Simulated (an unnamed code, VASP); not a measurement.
**RbCl: VASP beside the unnamed code**

```
Rb Cl
1.0
     0.00000    3.27400    3.27400
     3.27400    0.00000    3.27400
     3.27400    3.27400    0.00000
Rb Cl
1 1
Direct
  0.00000 0.00000 0.00000
  0.50000 0.50000 0.50000
```

Alike in both runs: task single point; functional PBE; k mesh 4 × 4 × 4; occupations fermi-dirac, width 0.03 eV; no spin polarisation.

|  | VASP | unnamed code |
| --- | --- | --- |
| version | VASP 6.6.1 | unnamed code |
| potentials or method | VASP PAW PBE potentials, release 64 (Rb_sv, Cl), cutoff 500 eV | all-electron LAPW, scalar-relativistic |

|  | VASP | unnamed code | unnamed code less VASP |
| --- | --- | --- | --- |
| gap on the k mesh at the Fermi level (eV) | 5.05 | 5.05 | +0.003 |
| least direct gap on the mesh (eV) | 5.05 | 5.05 | +0.003 |
| pressure (GPa) | 1.2 | 1.2 | 0.00 |

The unnamed code ran all-electron here, and VASP with PAW potentials.

How long it took:

- unnamed code: 2.1 s of wall time on 1 thread of an Arm Neoverse V1, started by `dft run input.yaml --threads 1 --pin off --max-ram 3072MiB --backend cpu --events-out ev --progress --plain --runs-dir out`.

Each time is that of a single run on a host shared with other jobs, which can slow it. A time includes anything else that the run computed. The unnamed code was a development build. These times show the scale of the cost.
